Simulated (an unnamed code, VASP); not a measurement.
## InGaP2: VASP beside the unnamed code

```
Ga In P
1.0
     5.64691    0.00000    0.00000
     0.00000   -5.68840    0.00000
     0.00000    0.00000   -5.64691
Ga In P
2 2 4
Direct
  0.00000 0.00000 0.00000
  0.50000 0.00000 0.50000
  0.50000 0.50000 0.00000
  0.00000 0.50000 0.50000
  0.25000 0.22876 0.25000
  0.75000 0.77124 0.25000
  0.75000 0.22876 0.75000
  0.25000 0.77124 0.75000
```

Alike in both runs: functional PBEsol; k mesh 6 × 6 × 6; occupations gaussian, width 0.01 eV; no spin polarisation.

The unnamed code relaxed the structure, and its values are those at the end. VASP's run is a single point on that final structure, the one shown.

```csv
,VASP,unnamed code
version,VASP 6.6.1,unnamed code
potentials or method,"VASP PAW PBE potentials, release 64 (Ga_d, In_d, P), cutoff 520 eV","scalar-relativistic, plane waves, PAW"
valence electrons in the cell,72,72
```

```tsv
	VASP	unnamed code	unnamed code less VASP
gap on the k mesh at the Fermi level (eV)	0.90	0.89	-0.002
least direct gap on the mesh (eV)	0.90	0.89	-0.002
pressure (GPa)	-0.1	-0.1	+0.02
rms of the force components (eV/Å)	0.002	0.004	+0.0017
```

VASP's potentials were made for PBE, not for PBEsol.

Cost of the runs:

|  | VASP | unnamed code |
| --- | --- | --- |
| wall time | not given | 188 s |
| run on | 1 core | 1 thread |
| processor | Intel Xeon 6975P-C (Granite Rapids) | Arm Neoverse V1 |
| launch command | `mpirun -np 1 vasp_std > vasp.out` | `dft run input.yaml --threads 1 --pin off --max-ram 2560MiB --backend cpu --events-out ev --progress --plain --runs-dir out` |

Each time is that of a single run on a shared host, so it is rough. The unnamed code's time covers its whole relaxation, of 5 steps. The unnamed code was a development build. These times show the scale of the cost.
